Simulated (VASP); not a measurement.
# Ta (Im-3m) in VASP: single point with PBE

Aim: the single point of Ta with PBE.

Program: VASP 6.6.1. These are calculated values, not measurements. Logs are shortened: lines on timing, memory, paths and dates and some standing lists are left out, and cuts for length are marked.

## Step 1: The cell of the first run

Symmetry: Im-3m, No. 229, cubic system. Conventional cell: a = 3.264 Å, b = 3.264 Å, c = 3.264 Å, α = 90.00°, β = 90.00°, γ = 90.00°. Ta (site symmetry m-3m) has 14 Ta at 2.83 to 3.26 Å within 3.7 Å.

## Step 2: Single point, PBE

POSCAR

```
Ta
1.0
   -1.6318257100      1.6318257100      1.6318257100
    1.6318257100     -1.6318257100      1.6318257100
    1.6318257100      1.6318257100     -1.6318257100
Ta
1
Direct
    0.0000000000      0.0000000000      0.0000000000
```

INCAR.step1

```
SYSTEM = Ta
ALGO     = Normal         ! electronic algorithm
EDIFF    = 1E-6           ! SCF threshold, eV
ENCUT    = 400            ! plane-wave cutoff, eV
GGA      = PE             ! functional
GGA_COMPAT= .False.      
ISIF     = 2              ! what is computed and relaxed
ISMEAR   = -1             ! smearing method
LASPH    = .True.         ! aspherical terms in the spheres
LCHARG   = .True.         ! write CHGCAR
LMAXMIX  = 4              ! l up to which the mixer works
LORBIT   = 11             ! projections on sites
LREAL    = .False.        ! projectors in reciprocal space
LWAVE    = .False.        ! write WAVECAR
NBANDS   = 12             ! bands
NEDOS    = 2001           ! points of the DOS
NELM     = 120            ! most SCF steps
PREC     = Accurate       ! precision mode
SIGMA    = 0.0348         ! smearing width, eV
```

KPOINTS.step1

```
k-points
0
Gamma
  14 14 14
  0 0 0
```

INCAR.step2

```
SYSTEM = Ta
ALGO     = Normal         ! electronic algorithm
EDIFF    = 1E-6           ! SCF threshold, eV
ENCUT    = 400            ! plane-wave cutoff, eV
GGA      = PE             ! functional
GGA_COMPAT= .False.      
ICHARG   = 11             ! starting density
ISIF     = 2              ! what is computed and relaxed
ISMEAR   = -5             ! smearing method
LASPH    = .True.         ! aspherical terms in the spheres
LCHARG   = .False.        ! write CHGCAR
LMAXMIX  = 4              ! l up to which the mixer works
LORBIT   = 11             ! projections on sites
LREAL    = .False.        ! projectors in reciprocal space
LWAVE    = .False.        ! write WAVECAR
NEDOS    = 2001           ! points of the DOS
NELM     = 120            ! most SCF steps
PREC     = Accurate       ! precision mode
SIGMA    = 0.0348         ! smearing width, eV
```

KPOINTS.step2

```
k-points
0
Gamma
  21 21 21
  0 0 0
```

Potentials or basis: VASP PAW PBE potentials, release 64 (Ta_pv).

The run is started by

```
$ cat potpaw_PBE.64/Ta_pv/POTCAR > POTCAR
$ cp INCAR.step1 INCAR
$ cp KPOINTS.step1 KPOINTS
$ mpirun -np 1 vasp_std > vasp.out
$ cp INCAR.step2 INCAR
$ cp KPOINTS.step2 KPOINTS
$ mpirun -np 1 vasp_std > vasp.out
```

OUTCAR:

```text
SYSTEM = Ta
   EDIFF = 1E-6
   ENCUT = 400
   GGA = PE
   ICHARG = 11
   ISIF = 2
   ISMEAR = -5
   LASPH = .True.
   LORBIT = 11
   LREAL = .False.
   NELM = 120
   PREC = Accurate

 ion  position               nearest neighbor table
   1  0.000  0.000  0.000-

  LATTYP: Found a body centered cubic cell.
 ALAT       =     3.2636514200

  Lattice vectors:

 A1 = (  -1.6318257100,   1.6318257100,   1.6318257100)
 A2 = (   1.6318257100,  -1.6318257100,   1.6318257100)
 A3 = (   1.6318257100,   1.6318257100,  -1.6318257100)

Analysis of symmetry for initial positions (statically):
=====================================================================
 Subroutine PRICEL returns:
 Original cell was already a primitive cell.

 Routine SETGRP: Setting up the symmetry group for a
 body centered cubic supercell.

 Subroutine GETGRP returns: Found 48 space group operations
 (whereof 48 operations were pure point group operations)
 out of a pool of 48 trial point group operations.

The static configuration has the point symmetry O_h .

Analysis of symmetry for dynamics (positions and initial velocities):
=====================================================================
 Subroutine PRICEL returns:
 Original cell was already a primitive cell.

 Routine SETGRP: Setting up the symmetry group for a
 body centered cubic supercell.

 Subroutine GETGRP returns: Found 48 space group operations
 (whereof 48 operations were pure point group operations)
 out of a pool of 48 trial point group operations.

The dynamic configuration has the point symmetry O_h .

 Subroutine INISYM returns: Found 48 space group operations
 (whereof 48 operations are pure point group operations),
 and found     1 'primitive' translations

----------------------------------------------------------------------------------------

                                     Primitive cell

  volume of cell :      17.3813

  direct lattice vectors                    reciprocal lattice vectors
    -1.631825710  1.631825710  1.631825710     0.000000000  0.306405272  0.306405272
     1.631825710 -1.631825710  1.631825710     0.306405272  0.000000000  0.306405272
     1.631825710  1.631825710 -1.631825710     0.306405272  0.306405272  0.000000000

  length of vectors
     2.826405039  2.826405039  2.826405039     0.433322491  0.433322491  0.433322491

  position of ions in fractional coordinates (direct lattice)
     0.000000000  0.000000000  0.000000000

  ion indices of the primitive-cell ions
   primitive index   ion index
                 1           1

----------------------------------------------------------------------------------------

 KPOINTS: k-points

Automatic generation of k-mesh.
 Grid dimensions read from file:
 generate k-points for:   21   21   21

 Generating k-lattice:

  Cartesian coordinates                     Fractional coordinates (reciprocal lattice)
     0.000000000  0.014590727  0.014590727     0.047619048  0.000000000  0.000000000
     0.014590727  0.000000000  0.014590727     0.000000000  0.047619048  0.000000000
     0.014590727  0.014590727  0.000000000     0.000000000  0.000000000  0.047619048

  Length of vectors
     0.020634404  0.020634404  0.020634404

  Shift w.r.t. Gamma in fractional coordinates (k-lattice)
     0.000000000  0.000000000  0.000000000

 TETIRR: Found  10986 inequivalent tetrahedra from    55566

 Subroutine IBZKPT returns following result:
 ===========================================

 Found    286 irreducible k-points:

 Following reciprocal coordinates:
            Coordinates               Weight
  0.000000  0.000000  0.000000      1.000000
  0.047619  0.000000  0.000000     12.000000
  0.095238  0.000000  0.000000     12.000000
  0.142857  0.000000  0.000000     12.000000
  0.190476  0.000000  0.000000     12.000000
  0.238095  0.000000  0.000000     12.000000
[... 16 lines left out ...]
  0.142857  0.095238  0.000000     48.000000
  0.190476  0.095238 -0.000000     48.000000
 [... further k-points ...]
   k-points           NKPTS =    286   k-points in BZ     NKDIM =    286   number of bands    NBANDS=      9
   number of dos      NEDOS =   2001   number of ions     NIONS =      1
   total plane-waves  NPLWV =   5832
   dimension x,y,z NGX =    18 NGY =   18 NGZ =   18
   dimension x,y,z NGXF=    36 NGYF=   36 NGZF=   36
   ions per type =               1
   NGX,Y,Z   is equivalent  to a cutoff of  10.59, 10.59, 10.59 a.u.
   NGXF,Y,Z  is equivalent  to a cutoff of  21.17, 21.17, 21.17 a.u.
 SYSTEM =  Ta
   PREC   = accura    normal or accurate (medium, high low for compatibility)
   ISTART =      0    job   : 0-new  1-cont  2-samecut
   ICHARG =     11    charge: 1-file 2-atom 10-const
   ISPIN  =      1    spin polarized calculation?
   LNONCOLLINEAR =      F non collinear calculations
   LSORBIT =      F    spin-orbit coupling
   LASPH  =      T    aspherical Exc in radial PAW
   ENCUT  =  400.0 eV  29.40 Ry    5.42 a.u.   4.61  4.61  4.61*2*pi/ulx,y,z
   NELM   =    120;   NELMIN=  2; NELMDL=  0     # of ELM steps
   EDIFF  = 0.1E-05   stopping-criterion for ELM
   LREAL  =      F    real-space projection
   EDIFFG = 0.1E-04   stopping-criterion for IOM
   NSW    =      0    number of steps for IOM
   IBRION =     -1    ionic relax: 0-MD 1-quasi-New 2-CG
   NFREE  =      0    steps in history (QN), initial steepest desc. (CG)
   ISIF   =      2    stress and relaxation
   ISYM   =      2    0-nonsym 1-usesym 2-fastsym
   POTIM  = 0.5000    time-step for ionic-motion
   TEBEG  =    0.0;   TEEND  =   0.0 temperature during run
   PSTRESS=    0.0 pullay stress
   NELECT =      11.0000    total number of electrons
   NUPDOWN=      -1.0000    fix difference up-down
   EMIN   =  10.00;   EMAX   =-10.00  energy-range for DOS
   EFERMI =   0.00;   METHOD = LEGACY
   ISMEAR =    -5;   SIGMA  =   0.03  broadening in eV -4-tet -1-fermi 0-gaus
   EFERMI_NEDOS =   21; number of points for ismear=-14 and -15
   IALGO  =     38    algorithm
   IMIX   =      4    mixing-type and parameters
     AMIX     =   0.40;   BMIX     =  1.00
     AMIX_MAG =   1.60;   BMIX_MAG =  1.00
  volume/ion in A,a.u.               =      17.38       117.29
  Fermi-wavevector in a.u.,A,eV,Ry     =   1.405547  2.656098 26.879148  1.975562
  Thomas-Fermi vector in A             =   2.527997
   LORBIT       =     11    0 simple, 1 ext, 2 COOP (PROOUT), +10 PAW based schemes
   GGA     = PE    functional components
   LHFCALC =     F    Hartree Fock is set to
   AEXX    =    0.0000 exact exchange contribution
   IVDW    =     0    specifies the selected vdW correction
   LEPSILON=     F    determine dielectric tensor
   LRPA    =     F    only Hartree local field effects (RPA)
 non-spin polarized calculation
 Fermi weights with tetrahedron method with Bloechl corrections
  energy-cutoff  :      400.00
  volume of cell :       17.38
 maximum number of plane-waves:       329

 number of electron      11.0000005 magnetization

 Free energy of the ion-electron system (eV)
  ---------------------------------------------------
  ext. energy  EPLUGINS =         0.00000000
  ---------------------------------------------------
  free energy    TOTEN  =       -11.78168536 eV

  energy without entropy =      -11.78168536  energy(sigma->0) =      -11.78168536

 E-fermi :   5.7608     XC(G=0): -12.8028

 val. band max:        5.8079799844   @ k =   0.3333   0.1429   0.1429
 cond. band min:       5.7668855738   @ k =  -0.2857   0.2857   0.1429
 fundamental gap:     -0.0410944106
 Fermi energy:         5.7607850117

 k-point     1 :       0.0000    0.0000    0.0000
  band No.  band energies     occupation
      1     -27.1555      2.00000
      2     -27.1555      2.00000
      3     -27.1555      2.00000
      4      -2.2729      2.00000
      5       6.5094      0.00000
      6       6.5094      0.00000
      7       6.5094      0.00000
      8       9.9113      0.00000
      9       9.9113      0.00000

 k-point     2 :       0.0476    0.0000    0.0000
  band No.  band energies     occupation
      1     -27.1876      2.00000
      2     -27.1652      2.00000
      3     -27.1556      2.00000
      4      -2.1662      2.00000
      5       6.4388      0.00000
      6       6.4904      0.00000
      7       6.6137      0.00000
      8       9.7913      0.00000
      9       9.9108      0.00000

 k-point     3 :       0.0952    0.0000    0.0000
  band No.  band energies     occupation
      1     -27.2805      2.00000
      2     -27.1936      2.00000
      3     -27.1562      2.00000
      4      -1.8547      2.00000
      5       6.2403      0.00000
      6       6.4146      0.00000
      7       6.9242      0.00000
      8       9.5157      0.00000
      9       9.9139      0.00000

 k-point     4 :       0.1429    0.0000    0.0000
  band No.  band energies     occupation
      1     -27.4236      2.00000
      2     -27.2377      2.00000
      3     -27.1572      2.00000
      4      -1.3650      2.00000
      5       5.9478     -0.03859
      6       6.2427     -0.00122
      7       7.4338      0.00000
      8       9.2656      0.00000
      9       9.9329      0.00000

 k-point     5 :       0.1905    0.0000    0.0000
  band No.  band energies     occupation
      1     -27.6013      2.00000
      2     -27.2934      2.00000
      3     -27.1584      2.00000
      4      -0.7451      2.00000
      5       5.6033      1.95241
      6       5.9765     -0.21193
      7       8.1301      0.00000
      8       9.1771      0.00000
      9       9.9824      0.00000

 k-point     6 :       0.2381    0.0000    0.0000
  band No.  band energies     occupation
      1     -27.7960      2.00000
      2     -27.3554      2.00000
      3     -27.1598      2.00000
      4      -0.0720      2.00000
      5       5.2461      2.00052
      6       5.7138      1.74878
      7       8.9944      0.00000
      8       9.2641      0.00000
      9      10.0744      0.00000
[... 169 lines left out ...]
 k-point    21 :       0.4762    0.0476    0.0000
  band No.  band energies     occupation
      1     -28.4634      2.00000
      2     -27.5875      2.00000
      3     -27.1776      2.00000
      4       1.3182      2.00000
      5       4.1451      2.00000
      6       7.3823      0.00000
      7       9.7713      0.00000
      8      10.9687      0.00000
      9      14.0196      0.00000

 k-point    22 :       0.0952    0.0952    0.0000
  band No.  band energies     occupation
      1     -27.5013      2.00000
      2     -27.2363      2.00000
      3     -27.1859      2.00000
      4      -1.0812      2.00000
      5       5.8892      0.21953
      6       5.9930     -0.07135
      7       7.8006      0.00000
      8       9.0339      0.00000
      9      10.0855      0.00000

 k-point    23 :       0.1429    0.0952    0.0000
  band No.  band energies     occupation
      1     -27.6617      2.00000
      2     -27.2895      2.00000
      3     -27.1953      2.00000
      4      -0.4746      2.00000
      5       5.5776      2.00017
      6       5.7112      1.34457
      7       8.5236      0.00000
      8       8.9058      0.00000
      9      10.2298      0.00000

 k-point    24 :       0.1905    0.0952   -0.0000
  band No.  band energies     occupation
      1     -27.8354      2.00000
      2     -27.3571      2.00000
      3     -27.2001      2.00000
      4       0.1957      2.00000
      5       5.2271      2.00547
      6       5.4605      2.05826
      7       8.9342      0.00000
      8       9.4252      0.00000
      9      10.3801      0.00000

 [... further k-points ...]

------------------------ aborting loop because EDIFF is reached ----------------------------------------

  FORCE on cell =-STRESS in cart. coord.  units (eV):
  Direction    XX          YY          ZZ          XY          YZ          ZX
  --------------------------------------------------------------------------------------
  -------------------------------------------------------------------------------------
  Total        1.2162380      1.2162380      1.2162380      0.0000000      0.0000000     -0.0000000
  in kB      112.1109055    112.1109055    112.1109055      0.0000000      0.0000000     -0.0000000
  external PRESSURE =     112.1109055 kB  Pullay stress =       0.0000000 kB

 VOLUME and BASIS-vectors are now :
 -----------------------------------------------------------------------------
  energy-cutoff  :      400.00
  volume of cell :       17.38
      direct lattice vectors                 reciprocal lattice vectors
    -1.631825710  1.631825710  1.631825710     0.000000000  0.306405272  0.306405272
     1.631825710 -1.631825710  1.631825710     0.306405272  0.000000000  0.306405272
     1.631825710  1.631825710 -1.631825710     0.306405272  0.306405272  0.000000000

 POSITION                                       TOTAL-FORCE (eV/Angst)
 -----------------------------------------------------------------------------------
      0.00000      0.00000      0.00000        -0.000000      0.000000      0.000000
 -----------------------------------------------------------------------------------
    total drift:                               -0.000000      0.000000     -0.000000

  FREE ENERGIE OF THE ION-ELECTRON SYSTEM (eV)
  ---------------------------------------------------
  free  energy   TOTEN  =       -11.7816853594 eV

  energy  without entropy=      -11.7816853594  energy(sigma->0) =      -11.78168536

 total charge

# of ion       s       p       d       tot
------------------------------------------
    1        0.381   6.179   2.446   9.006
```

Wall time 18 s (1 thread of Intel Xeon 8481C, shared host); peak memory 0.16 GiB.

Results:

```
Valence electrons inside the program's atomic spheres : Ta 9.01
```

Caveat: spin-orbit coupling is left out, which moves the levels of the heavy elements.
